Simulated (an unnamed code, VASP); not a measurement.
## PbO in VASP and in the unnamed code

Contents of POSCAR:

```
PbO
1.0
    0.0000000000      2.7987768025      2.7987768025
    2.7987768025      0.0000000000      2.7987768025
    2.7987768025      2.7987768025      0.0000000000
Pb O
1 1
Direct
    0.0000000000      0.0000000000      0.0000000000
    0.2500000000      0.2500000000      0.2500000000
```

File INCAR.step1:

```
PREC = Accurate ; ENCUT = 520
EDIFF = 1E-5 ; ISMEAR = 0
SIGMA = 0.01 ; LREAL = False
LASPH = True ; NELM = 80
ALGO = Normal ; ISIF = 2
LWAVE = True ; GGA = PE
NBANDS = 17
```

The input INCAR.step2:

```
PREC = Accurate ; ENCUT = 520
EDIFF = 1E-7 ; ISMEAR = 0
SIGMA = 0.01 ; LREAL = False
LASPH = True ; NELM = 80
ALGO = Normal ; ISIF = 2
LWAVE = False ; LCHARG = True
GGA = PE ; LHFCALC = True
AEXX = 0.5 ; PRECFOCK = Normal
LELF = True ; LVHAR = True
ISTART = 1 ; NBANDS = 17
```

KPOINTS

```
regular mesh
0
Gamma
  4 4 4
```

Input for the unnamed code:

```yaml
crystal:
  lattice:
    - [0.0, 2.7987768025, 2.7987768025]
    - [2.7987768025, 0.0, 2.7987768025]
    - [2.7987768025, 2.7987768025, 0.0]
  atoms:
    - { symbol: Pb, position: [0.0, 0.0, 0.0] }
    - { symbol: O, position: [0.25, 0.25, 0.25] }
kpoints:
  mp_grid: { grid: [4, 4, 4] }
hamiltonian:
  xc: { exchange: pbe, correlation: pbe, exx: { coeff: 0.5 } }
scf:
  occupations: { method: fixed }
  n_extra_bands: 4
output:
  forces: true
  stress: true
  eigenvalues: true
```

Alike in both runs: task single point; functional PBE-based global hybrid with a share of 0.5 of exact exchange; k mesh 4 × 4 × 4; no spin polarisation.

|  | VASP | unnamed code |
| --- | --- | --- |
| version | VASP 6.6.1 | unnamed code |
| potentials or method | VASP PAW PBE potentials, release 64 (Pb_d, O) | plane waves |
| plane-wave cutoff (eV) | 520 | 420 |
| occupations | gaussian, width 0.01 eV | fixed |
| valence electrons in the cell | 20 | 20 |

VASP gave:

| Item | Value |
| --- | --- |
| gap on the k mesh at the Fermi level (eV) | 3.17 |
| pressure (GPa) | -1.7 |

Question: What did the unnamed code give for the same quantities?

Answer: gap on the k mesh at the Fermi level (eV): 3.09; pressure (GPa): -1.5.

VASP's potentials were made for PBE, not for PBE-based global hybrid. The unnamed code's warnings: stress exchange threshold loose, stress scf threshold loose.

The k mesh is coarse, so the values compare programs but aren't converged. Neither program's run includes spin-orbit coupling.

Run times:

- unnamed code: 11 s of wall time on 4 threads of an Arm Neoverse N1, started by `dft run input.yaml --threads 4 --pin off --max-ram 3686MiB --backend cpu --events-out ev --progress --plain --runs-dir out`.

Each run was timed once on a shared host, so it is rough. A run may also have computed things that aren't shown. The unnamed code was a development build.
